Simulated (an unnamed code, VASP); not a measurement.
# One calculation of HfSiO4, two programs

```
CELL_PARAMETERS angstrom
-3.30801 3.30801 3.00135
3.30801 -3.30801 3.00135
3.30801 3.30801 -3.00135
ATOMIC_POSITIONS crystal
Hf 0.75000 0.25000 0.50000
Hf 0.00000 0.00000 0.00000
Si 0.25000 0.75000 0.50000
Si 0.50000 0.50000 0.00000
O 0.13452 0.31918 0.81534
O 0.06918 0.75384 0.68466
O 0.50384 0.31918 0.18466
O 0.06918 0.38452 0.31534
O 0.61548 0.93082 0.68466
O 0.68082 0.86548 0.18466
O 0.24616 0.93082 0.31534
O 0.68082 0.49616 0.81534
```

Change from the starting cell: volume scaled by 1.02, ions relaxed.

Alike in both runs: functional PBE; k mesh 7 × 7 × 7; occupations fermi-dirac, width 0.02 eV; no spin polarisation.

The unnamed code relaxed the structure, and its values are those at the end. VASP's run is a single point on that final structure, the one shown.

|  | VASP | unnamed code |
| --- | --- | --- |
| version | VASP 6.6.1 | unnamed code |
| potentials or method | VASP PAW PBE potentials, release 64 (Hf_pv, Si, O) | plane-wave PAW, scalar-relativistic |
| plane-wave cutoff (eV) | 520 | 420 |
| valence electrons in the cell | 76 | 108 |

```tsv
	VASP	unnamed code	unnamed code less VASP
gap on the k mesh at the Fermi level (eV)	5.31	5.37	+0.057
pressure (GPa)	0.7	2.3	+1.63
rms of the force components (eV/Å)	0.091	0.003	-0.0880
```

The functional is the same, so the differences come from potentials, cutoffs and numerics. VASP's potentials hold 76 valence electrons a cell and the unnamed code's 108, so a difference there can come from the potentials and not from the codes. The unnamed code's warnings: stress scf threshold loose.

Neither program's run includes spin-orbit coupling.

Time and hardware:

- unnamed code: 13 s of wall time on 4 threads of an Intel Xeon Platinum 8488C (Sapphire Rapids), started by `dft run input.yaml --threads 4 --pin off --max-ram 8192MiB --backend cpu --events-out ev --progress --plain --runs-dir out`.

Each time is that of a single run on a shared host, so it is rough. The unnamed code's time covers its whole relaxation, of 3 steps. The unnamed code was a development build. These times show the scale of the cost.
